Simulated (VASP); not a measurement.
Wanted: the native input for a VASP 6.6.1 run.

* Task: single point
* Functional: PBE
* Potentials or basis: VASP PAW PBE potentials, release 64 (Cr_pv)
* Cutoff: 400 eV
* k mesh: 20 × 20 × 1
* Occupations: gaussian, width 0.1 eV
* Spin: no spin polarisation
* Dipole correction: yes
* Further INCAR settings: ALGO = Normal; EDIFF = 1e-06; NBANDS = 19; NELMDL = -8

The structure of Cr lies in POSCAR:

```
Cr
1.0
    2.7990458926      0.0000000000      0.0000000000
    0.0000000000      2.7990458926      0.0000000000
    0.0000000000      0.0000000000     26.6839001600
Cr
2
Direct
    0.0000000000      0.5000000000      0.2795798802
    0.5000000000      0.0000000000      0.3200326166
```

One way to write it, as run:

INCAR

```
ALGO = Normal ; DIPOL = 0.5 0.5 0.300
EDIFF = 1E-6 ; ENCUT = 400
GGA = PE ; GGA_COMPAT = False
IDIPOL = 3 ; ISIF = 2
ISMEAR = 0 ; LASPH = True
LCHARG = False ; LDIPOL = True
LREAL = False ; LWAVE = False
NBANDS = 19 ; NELM = 120
NELMDL = -8 ; PREC = Accurate
SIGMA = 0.1
```

KPOINTS

```
k-points
0
Gamma
  20 20 1
```

Potentials or basis: VASP PAW PBE potentials, release 64 (Cr_pv).

Launch:

```sh
$ cat potpaw_PBE.64/Cr_pv/POTCAR > POTCAR
$ mpirun -np 1 vasp_std > vasp.out
```

Results of the run:

```json
{
 "Largest force": "0.356 eV/Å",
 "Band gap on the k mesh": "zero (bands 12 and 13 overlap by 0.20 eV)"
}
```

Caveat: the run has no spin polarisation.

Run time: 3.3 min on 1 thread of Intel(R) Xeon(R) Processor (Emerald Rapids) (shared host), peak memory 0.32 GiB.
